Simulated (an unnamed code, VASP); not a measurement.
# One calculation of CaO, two programs

File INCAR:

```
SYSTEM = CaO
ALGO = Normal ; EDIFF = 1E-6
ENCUT = 600 ; GGA = CA
GGA_COMPAT = .False. ; ISIF = 2
ISMEAR = 0 ; LASPH = .True.
LCHARG = .True. ; LELF = .True.
LREAL = .False. ; LVHAR = .True.
LWAVE = .False. ; NBANDS = 15
NELM = 120 ; PREC = Accurate
SIGMA = 0.02
```

KPOINTS

```
k-points
0
Gamma
  8 8 8
  0 0 0
```

The input POSCAR:

```
CaO
1.0
    0.0000000000      2.3539534081      2.3539534081
    2.3539534081      0.0000000000      2.3539534081
    2.3539534081      2.3539534081      0.0000000000
Ca O
1 1
Direct
    0.0000000000      0.0000000000      0.0000000000
    0.5000000000      0.5000000000      0.5000000000
```

Input for the unnamed code:

```yaml
crystal:
  lattice:
    - [0.0, 2.3539534081, 2.3539534081]
    - [2.3539534081, 0.0, 2.3539534081]
    - [2.3539534081, 2.3539534081, 0.0]
  atoms:
    - { symbol: Ca, position: [0.0, 0.0, 0.0] }
    - { symbol: O, position: [0.5, 0.5, 0.5] }
basis:
  ecutwfc: 420
kpoints:
  mp_grid: { grid: [8, 8, 8] }
  band_path:
    path:
      - [[0.0, 0.0, 0.0], [0.5, 0.0, 0.5], [0.625, 0.25, 0.625]]
      - [[0.375, 0.375, 0.75], [0.0, 0.0, 0.0], [0.5, 0.5, 0.5], [0.5, 0.25, 0.75], [0.5, 0.0, 0.5]]
    npoints: 10
hamiltonian:
  xc: lda
  pseudopotentials: { kind: paw }
scf:
  occupations: { method: gaussian, width: 0.02 }
  n_extra_bands: 7
output:
  forces: true
  stress: true
  eigenvalues: true
```

Alike in both runs: task single point; functional LDA; k mesh 8 × 8 × 8; occupations gaussian, width 0.02 eV; no spin polarisation.

```csv
,VASP,unnamed code
version,VASP 6.6.1,unnamed code
potentials or method,"VASP PAW LDA potentials, release 64 (Ca_sv, O)","scalar-relativistic, plane waves, PAW"
plane-wave cutoff (eV),600,420
valence electrons in the cell,16,16
```

|  | VASP | unnamed code | unnamed code less VASP |
| --- | --- | --- | --- |
| gap on the k mesh at the Fermi level (eV) | 3.42 | 3.45 | +0.030 |
| least direct gap on the mesh (eV) | 3.78 | 3.81 | +0.030 |
| pressure (GPa) | 0.8 | 0.0 | -0.85 |

LDA's correlation is that of Perdew and Zunger in VASP and of Perdew and Wang (1992) in the unnamed code.

Cost of the runs:

- unnamed code: 0.35 s of wall time on 4 threads of an Intel Xeon 6975P-C (Granite Rapids), started by `dft run input.yaml --threads 4 --pin off --max-ram 8192MiB --backend cpu --events-out ev --progress --plain --runs-dir out`.

Each run was timed once on a host shared with other jobs, which can slow it. A run may also have computed things that aren't shown. The unnamed code was a development build.
